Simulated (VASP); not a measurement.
Wanted: the native input for a VASP 6.6.1 run.

- Task: relaxation of cell and atoms
- Functional: PBE
- Potentials or basis: VASP PAW PBE potentials, release 64 (Zr_sv, Se, S)
- Cutoff: 600 eV
- k mesh: 6 × 6 × 12
- Occupations: gaussian, width 0.1 eV
- Spin: no spin polarisation
- Dipole correction: no
- Further INCAR settings: ALGO = Normal; EDIFF = 1e-06; IBRION = 2; EDIFFG = -0.01; NSW = 100; ISIF = 3

The structure of Zr3SeS2 lies in POSCAR:

```
Zr3SeS2
1.0
    8.2904228927      0.0000000000      0.0000000000
   -4.1452114463      7.1797168332      0.0000000000
    0.0000000000      0.0000000000      3.1224369959
Zr Se S
3 1 2
Direct
    0.5000000000      0.0000000000      0.5000000000
    0.0000000000      0.5000000000      0.5000000000
    0.5000000000      0.5000000000      0.5000000000
    0.0000000000      0.0000000000      0.5000000000
    0.3333333333      0.6666666667      0.5000000000
    0.6666666667      0.3333333333      0.5000000000
```

The cell was generated, and may not be a known phase.

The input as run:

INCAR

```
SYSTEM = Zr3SeS2
PREC = Accurate
ENCUT = 600
EDIFF = 1E-6
ISMEAR = 0
SIGMA = 0.1
LREAL = .False.
LASPH = .True.
NELM = 60
ALGO = Normal
ISIF = 3
LWAVE = .False.
LCHARG = .False.
GGA = PE
IBRION = 2
NSW = 100
EDIFFG = -0.01
```

KPOINTS

```
regular mesh
0
Gamma
  6 6 12
  0 0 0
```

Potentials or basis: VASP PAW PBE potentials, release 64 (Zr_sv, Se, S).

Command:

```console
$ cat potpaw_PBE.64/Zr_sv/POTCAR potpaw_PBE.64/Se/POTCAR potpaw_PBE.64/S/POTCAR > POTCAR
$ mpirun -np 1 vasp_std > vasp.out
```

Results of the run:

| Property | Result |
| --- | --- |
| Relaxed volume | 30.70 Å³/atom |
| Relaxed cell | a = 8.291 Å, b = 8.291 Å, c = 3.094 Å, α = 90.00°, β = 90.00°, γ = 120.00° |
| Space group after relaxing (to 0.1 Å) | P6/mmm (No. 191) |
| Energy gained by relaxing | 0.7 meV/atom |
| Ionic steps | 5 |
| Pressure after relaxing | 0.0 GPa |
| Band gap on the k mesh | zero (bands 27 and 28 overlap by 0.80 eV) |

It took 17 min on 1 thread of Intel(R) Xeon(R) 6975P-C (Granite Rapids), with other jobs on the host, peak memory 0.58 GiB.
